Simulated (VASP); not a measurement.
# SiRu5 in VASP: notebook

The runs below take SiRu5 through relaxation of the atoms, single point, with LDA.

All numbers are computed with VASP 6.6.1; they aren't measurements. Logs are shortened: lines on timing, memory, paths and dates and some standing lists are left out, and cuts for length are marked.

## 1. The cell of the first run

The cell holds a slab with vacuum, 6 atoms: a = 2.674 Å, b = 2.674 Å, c = 23.900 Å, α = 90.00°, β = 90.00°, γ = 120.00°.

## 2. Relaxation of the atoms, LDA

File INCAR:

```
SYSTEM = SiRu5
PREC     = Accurate       ! precision mode
ENCUT    = 520            ! plane-wave cutoff, eV
EDIFF    = 1E-6           ! SCF threshold, eV
ISMEAR   = 0              ! smearing method
SIGMA    = 0.1            ! smearing width, eV
LREAL    = .False.        ! projectors in reciprocal space
LASPH    = .True.         ! aspherical terms in the spheres
NELM     = 100            ! most SCF steps
ALGO     = Normal         ! electronic algorithm
ISIF     = 2              ! what is computed and relaxed
LWAVE    = .False.        ! write WAVECAR
LCHARG   = .False.        ! write CHGCAR
LDIPOL   = .True.       
IDIPOL   = 3            
DIPOL    = 0.5 0.5 0.386
GGA      = CA             ! functional
IBRION   = 2              ! ionic algorithm
NSW      = 36             ! ionic steps
EDIFFG   = -0.025         ! ionic threshold
```

File KPOINTS:

```
Automatic mesh
0
Gamma
  12 12 1
  0 0 0
```

File POSCAR:

```
SiRu5
1.0
    2.6740588505      0.0000000000      0.0000000000
   -1.3370294252      2.3158028957      0.0000000000
    0.0000000000      0.0000000000     23.8999247755
Ru Si
5 1
Selective dynamics
Direct
    0.6666666667      0.3333333333      0.1673645435  F F F
    0.3333333333      0.6666666667      0.2557907839  F F F
    0.6666666667      0.3333333333      0.3443582822  F F F
    0.3333333333      0.6666666667      0.4334512798  F F F
    0.6666666667      0.3333333333      0.5188269374  F F F
    1.3333333333      0.6666666667      0.5952189455  F F T
```

Potentials or basis: VASP PAW LDA potentials, release 64 (Ru_pv, Si).

The run is started by

```
$ cat potpaw_LDA.64/Ru_pv/POTCAR potpaw_LDA.64/Si/POTCAR > POTCAR
$ mpirun -np 1 vasp_std > vasp.out
```

OUTCAR:

```text
SYSTEM = SiRu5
   PREC = Accurate
   ENCUT = 520
   EDIFF = 1E-6
   ISMEAR = 0
   LREAL = .False.
   LASPH = .True.
   NELM = 100
   ISIF = 2
   GGA = CA
   IBRION = 2
   NSW = 36
   EDIFFG = -0.025

 ion  position               nearest neighbor table
   1  0.667  0.333  0.167-   2 2.62   2 2.62   2 2.62
   2  0.333  0.667  0.256-   1 2.62   1 2.62   1 2.62   3 2.62   3 2.62   3 2.62
   3  0.667  0.333  0.344-   2 2.62   2 2.62   2 2.62   4 2.63   4 2.63   4 2.63
   4  0.333  0.667  0.433-   5 2.56   5 2.56   5 2.56   3 2.63   3 2.63   3 2.63
   5  0.667  0.333  0.519-   6 2.39   6 2.39   6 2.39   4 2.56   4 2.56   4 2.56
   6  0.333  0.667  0.595-   5 2.39   5 2.39   5 2.39

  LATTYP: Found a hexagonal cell.
 ALAT       =     2.6740588505
 C/A-ratio  =     8.9376958817

  Lattice vectors:

 A1 = (   2.6740588505,   0.0000000000,   0.0000000000)
 A2 = (  -1.3370294252,   2.3158028957,   0.0000000000)
 A3 = (   0.0000000000,   0.0000000000,  23.8999247755)

Analysis of symmetry for initial positions (statically):
=====================================================================
 Subroutine PRICEL returns:
 Original cell was already a primitive cell.

 Routine SETGRP: Setting up the symmetry group for a
 hexagonal supercell.

 Subroutine GETGRP returns: Found  6 space group operations
 (whereof  6 operations were pure point group operations)
 out of a pool of 24 trial point group operations.

The static configuration has the point symmetry C_3v.

Analysis of symmetry for dynamics (positions and initial velocities):
=====================================================================
 Subroutine PRICEL returns:
 Original cell was already a primitive cell.

 Routine SETGRP: Setting up the symmetry group for a
 hexagonal supercell.

 Subroutine GETGRP returns: Found  6 space group operations
 (whereof  6 operations were pure point group operations)
 out of a pool of 24 trial point group operations.

The dynamic configuration has the point symmetry C_3v.

Analysis of constrained symmetry for selective dynamics:
=====================================================================
 Subroutine PRICEL returns:
 Original cell was already a primitive cell.

 Routine SETGRP: Setting up the symmetry group for a
 hexagonal supercell.

 Subroutine GETGRP returns: Found  6 space group operations
 (whereof  6 operations were pure point group operations)
 out of a pool of 24 trial point group operations.

The constrained configuration has the point symmetry C_3v.

 Subroutine INISYM returns: Found  6 space group operations
 (whereof  6 operations are pure point group operations),
 and found     1 'primitive' translations

----------------------------------------------------------------------------------------

                                     Primitive cell

  volume of cell :     148.0025

  direct lattice vectors                    reciprocal lattice vectors
     2.674058850  0.000000000  0.000000000     0.373963348  0.215907840  0.000000000
    -1.337029425  2.315802896  0.000000000     0.000000000  0.431815679  0.000000000
     0.000000000  0.000000000 23.899924776     0.000000000  0.000000000  0.041841136

  length of vectors
     2.674058850  2.674058850 23.899924776     0.431815679  0.431815679  0.041841136

  position of ions in fractional coordinates (direct lattice)
     0.666666667  0.333333333  0.167364543
     0.333333333  0.666666667  0.255790784
     0.666666667  0.333333333  0.344358282
     0.333333333  0.666666667  0.433451280
     0.666666667  0.333333333  0.518826937
     0.333333333  0.666666667  0.595218946

  ion indices of the primitive-cell ions
   primitive index   ion index
                 1           1
                 2           2
                 3           3
                 4           4
                 5           5
                 6           6

----------------------------------------------------------------------------------------

 KPOINTS: Automatic mesh

Automatic generation of k-mesh.
 Grid dimensions read from file:
 generate k-points for:   12   12    1

 Generating k-lattice:

  Cartesian coordinates                     Fractional coordinates (reciprocal lattice)
     0.031163612  0.017992320  0.000000000     0.083333333  0.000000000  0.000000000
     0.000000000  0.035984640  0.000000000     0.000000000  0.083333333  0.000000000
     0.000000000  0.000000000  0.041841136     0.000000000  0.000000000  1.000000000

  Length of vectors
     0.035984640  0.035984640  0.041841136

  Shift w.r.t. Gamma in fractional coordinates (k-lattice)
     0.000000000  0.000000000  0.000000000

 Subroutine IBZKPT returns following result:
 ===========================================

 Found     19 irreducible k-points:

 Following reciprocal coordinates:
            Coordinates               Weight
  0.000000  0.000000  0.000000      1.000000
  0.083333  0.000000  0.000000      6.000000
  0.166667  0.000000  0.000000      6.000000
  0.250000  0.000000  0.000000      6.000000
  0.333333  0.000000  0.000000      6.000000
  0.416667  0.000000  0.000000      6.000000
[... 11 lines left out ...]
  0.333333  0.250000  0.000000     12.000000
  0.333333  0.333333  0.000000      2.000000
   k-points           NKPTS =     19   k-points in BZ     NKDIM =     19   number of bands    NBANDS=     44
   number of dos      NEDOS =    301   number of ions     NIONS =      6
   total plane-waves  NPLWV =  72000
   dimension x,y,z NGX =    20 NGY =   20 NGZ =  180
   dimension x,y,z NGXF=    40 NGYF=   40 NGZF=  360
   ions per type =               5   1
   NGX,Y,Z   is equivalent  to a cutoff of  12.43, 12.43, 12.52 a.u.
   NGXF,Y,Z  is equivalent  to a cutoff of  24.87, 24.87, 25.04 a.u.
 SYSTEM =  SiRu5
   PREC   = accura    normal or accurate (medium, high low for compatibility)
   ISTART =      0    job   : 0-new  1-cont  2-samecut
   ICHARG =      2    charge: 1-file 2-atom 10-const
   ISPIN  =      1    spin polarized calculation?
   LNONCOLLINEAR =      F non collinear calculations
   LSORBIT =      F    spin-orbit coupling
   LASPH  =      T    aspherical Exc in radial PAW
   ENCUT  =  520.0 eV  38.22 Ry    6.18 a.u.   4.97  4.97 44.44*2*pi/ulx,y,z
   NELM   =    100;   NELMIN=  2; NELMDL= -5     # of ELM steps
   EDIFF  = 0.1E-05   stopping-criterion for ELM
   LREAL  =      F    real-space projection
   EDIFFG = -.3E-01   stopping-criterion for IOM
   NSW    =     36    number of steps for IOM
   IBRION =      2    ionic relax: 0-MD 1-quasi-New 2-CG
   NFREE  =      1    steps in history (QN), initial steepest desc. (CG)
   ISIF   =      2    stress and relaxation
   ISYM   =      2    0-nonsym 1-usesym 2-fastsym
   POTIM  = 0.5000    time-step for ionic-motion
   TEBEG  =    0.0;   TEEND  =   0.0 temperature during run
   PSTRESS=    0.0 pullay stress
   NELECT =      74.0000    total number of electrons
   NUPDOWN=      -1.0000    fix difference up-down
   EMIN   =  10.00;   EMAX   =-10.00  energy-range for DOS
   EFERMI =   0.00;   METHOD = LEGACY
   ISMEAR =     0;   SIGMA  =   0.10  broadening in eV -4-tet -1-fermi 0-gaus
   EFERMI_NEDOS =   21; number of points for ismear=-14 and -15
   IALGO  =     38    algorithm
   IMIX   =      4    mixing-type and parameters
     AMIX     =   0.40;   BMIX     =  1.00
     AMIX_MAG =   1.60;   BMIX_MAG =  1.00
  volume/ion in A,a.u.               =      24.67       166.46
  Fermi-wavevector in a.u.,A,eV,Ry     =   1.299359  2.455432 22.971164  1.688333
  Thomas-Fermi vector in A             =   2.430628
   LORBIT       =      0    0 simple, 1 ext, 2 COOP (PROOUT), +10 PAW based schemes
   GGA     = CA    functional components
   LHFCALC =     F    Hartree Fock is set to
   AEXX    =    0.0000 exact exchange contribution
   IVDW    =     0    specifies the selected vdW correction
   LEPSILON=     F    determine dielectric tensor
   LRPA    =     F    only Hartree local field effects (RPA)
 conjugate gradient relaxation of ions
 non-spin polarized calculation
 Gauss-broadening in eV      SIGMA  =   0.10
  energy-cutoff  :      520.00
  volume of cell :      148.00
 maximum number of plane-waves:      4053
 NGX is ok and might be reduce to    20

--------------------------------------- Ionic step        1  -------------------------------------------

 number of electron      73.9999991 magnetization

 Free energy of the ion-electron system (eV)
  ---------------------------------------------------
  ext. energy  EPLUGINS =         0.00000000
  ---------------------------------------------------
  free energy    TOTEN  =       -57.60271524 eV

  energy without entropy =      -57.57810255  energy(sigma->0) =      -57.59040890

------------------------ aborting loop because EDIFF is reached ----------------------------------------

  FORCE on cell =-STRESS in cart. coord.  units (eV):
  Direction    XX          YY          ZZ          XY          YZ          ZX
  --------------------------------------------------------------------------------------
  -------------------------------------------------------------------------------------
  Total        0.7100471      0.7100471      3.9882970      0.0000000      0.0000000      0.0000000
  in kB        7.6865001      7.6865001     43.1746655      0.0000000      0.0000000      0.0000000
  external PRESSURE =      19.5158886 kB  Pullay stress =       0.0000000 kB
[... 61 lines left out ...]
  FREE ENERGIE OF THE ION-ELECTRON SYSTEM (eV)
  ---------------------------------------------------
  free  energy   TOTEN  =       -57.7234174864 eV

  energy  without entropy=      -57.6970283477  energy(sigma->0) =      -57.71022292

 dipolmoment           0.000000      0.000000      0.002683 electrons x Angstroem

--------------------------------------- Ionic step        3  -------------------------------------------

 number of electron      73.9999991 magnetization

 dipolmoment           0.000000      0.000000     -0.005061 electrons x Angstroem

 Free energy of the ion-electron system (eV)
  ---------------------------------------------------
  ext. energy  EPLUGINS =         0.00000000
  ---------------------------------------------------
  free energy    TOTEN  =       -57.76715998 eV

  energy without entropy =      -57.73950850  energy(sigma->0) =      -57.75333424

 E-fermi :   4.4101     XC(G=0):  -8.3350

 val. band max:        4.4055665886   @ k =   0.4167   0.1667   0.0000
 cond. band min:       4.4213002503   @ k =   0.1667   0.0000   0.0000
 fundamental gap:      0.0157336617
 Fermi energy:         4.4101324462

 k-point     1 :       0.0000    0.0000    0.0000
  band No.  band energies     occupation
      1     -39.1683      2.00000
      2     -38.8944      2.00000
      3     -38.4580      2.00000
      4     -38.1890      2.00000
      5     -38.1890      2.00000
      6     -38.1299      2.00000
[... 882 lines left out ...]
     43       5.7070      0.00000
     44       9.2763      0.00000

------------------------ aborting loop because EDIFF is reached ----------------------------------------

 vacuum level on the upper side and lower side of the slab       (xc-potential included)        -0.424        -0.254

  FORCE on cell =-STRESS in cart. coord.  units (eV):
  Direction    XX          YY          ZZ          XY          YZ          ZX
  --------------------------------------------------------------------------------------
  -------------------------------------------------------------------------------------
  Total       -0.9898160     -0.9898160     -0.3253935     -0.0000000      0.0000000      0.0000000
  in kB      -10.7150937    -10.7150937     -3.5224951     -0.0000000      0.0000000      0.0000000
  external PRESSURE =      -8.3175608 kB  Pullay stress =       0.0000000 kB
[... 21 lines left out ...]
  FREE ENERGIE OF THE ION-ELECTRON SYSTEM (eV)
  ---------------------------------------------------
  free  energy   TOTEN  =       -57.7671599791 eV

  energy  without entropy=      -57.7395085022  energy(sigma->0) =      -57.75333424

 reached required accuracy - stopping structural energy minimisation

 vacuum level on the upper side and lower side of the slab         9.404         9.572
```

Run time: 10 min. Hardware: 1 thread of Intel Xeon Platinum 8259CL at 2.50GHz (Skylake/Cascade Lake), shared host; peak memory 0.27 GiB.

What came out:

```yaml
Free_energy: -57.7672 eV
Energy_gained_by_relaxing: 27.4 meV/atom
Ionic_steps: 3
Band_gap_on_the_k_mesh: zero (bands 37 and 38 overlap by 2.54 eV)
```

Step by step:
| step | energy change (eV) | largest force on free atoms (eV/Å) | pressure (GPa) |
| --- | --- | --- | --- |
| 1 | 0.0000 | 1.8556 | 1.95 |
| 2 | -0.1207 | 0.8755 | 0.51 |
| 3 | -0.1644 | 0.0097 | -0.83 |

Final structure:
```yaml
crystal:
  lattice:
    - [2.67406, 0.00000, 0.00000]
    - [-1.33703, 2.31580, 0.00000]
    - [0.00000, 0.00000, 23.89992]
  atoms:
    - { symbol: Ru, position: [0.66667, 0.33333, 0.16736] }
    - { symbol: Ru, position: [0.33333, 0.66667, 0.25579] }
    - { symbol: Ru, position: [0.66667, 0.33333, 0.34436] }
    - { symbol: Ru, position: [0.33333, 0.66667, 0.43345] }
    - { symbol: Ru, position: [0.66667, 0.33333, 0.51883] }
    - { symbol: Si, position: [0.33333, 0.66667, 0.60330] }
```

Levels at points of the mesh, in eV from the Fermi level:
```
           k point  band 34  band 35  band 36  band 37  band 38  band 39  band 40  band 41
(0.00, 0.00, 0.00)    -2.03    -2.03    -1.13    -1.13    -0.47    -0.34    -0.34     0.52
(0.50, 0.00, 0.00)     0.38     0.43     1.06     1.42     1.55     1.70     1.83     1.94
```

## 3. Single point, LDA

File INCAR:

```
SYSTEM = SiRu5
PREC = Accurate ; ENCUT = 400
EDIFF = 1E-6 ; ISMEAR = 0
SIGMA = 0.1 ; LREAL = .FALSE.
LASPH = .TRUE. ; NELM = 120
ALGO = Normal ; ISIF = 2
LWAVE = .FALSE. ; LCHARG = .TRUE.
LDIPOL = .TRUE. ; IDIPOL = 3
DIPOL = 0.5 0.5 0.390 ; GGA = CA
LELF = .TRUE. ; LVHAR = .TRUE.
LVACPOTAV = .TRUE. ; NBANDS = 46
GGA_COMPAT = .FALSE. ; NELMDL = -8
```

File KPOINTS:

```
regular mesh
0
G
  12 12 1
  0 0 0
```

File POSCAR:

```
SiRu5
1.0
    2.6740588505      0.0000000000      0.0000000000
   -1.3370294252      2.3158028957      0.0000000000
    0.0000000000      0.0000000000     23.8999247755
Ru Si
5 1
Direct
    0.6666666667      0.3333333333      0.1673645435
    0.3333333333      0.6666666667      0.2557907839
    0.6666666667      0.3333333333      0.3443582822
    0.3333333333      0.6666666667      0.4334512798
    0.6666666667      0.3333333333      0.5188269374
    0.6666666667      0.3333333333      0.6188202903
```

Potentials or basis: VASP PAW LDA potentials, release 64 (Ru_pv, Si).

The run is started by

```
$ cat potpaw_LDA.64/Ru_pv/POTCAR potpaw_LDA.64/Si/POTCAR > POTCAR
$ mpirun -np 1 vasp_std > vasp.out
```

Wall time 3.6 min (1 thread of Intel Xeon 8481C, shared host); peak memory 0.22 GiB.

It converged, with:

| Quantity | Value |
| --- | --- |
| Free energy | -57.2266 eV |
| Largest force | 0.867 eV/Å |
| Band gap on the k mesh | zero (bands 37 and 38 overlap by 2.56 eV) |

Forces on the atoms (eV/Å):
```
Ru   0.000  0.000  0.796
Ru   0.000  0.000 -0.867
Ru   0.000  0.000  0.157
Ru   0.000  0.000 -0.451
Ru   0.000  0.000  0.342
Si   0.000  0.000  0.023
```

Levels at points of the mesh, in eV from the Fermi level:
```tsv
k point	band 33	band 34	band 35	band 36	band 37	band 38	band 39	band 40	band 41	band 42
(0.00, 0.00, 0.00)	-2.03	-2.03	-2.03	-1.07	-1.07	-0.56	-0.25	-0.25	0.60	0.60
(0.50, 0.00, 0.00)	-0.87	0.38	0.52	0.83	1.51	1.54	1.69	1.82	2.05	2.08
```
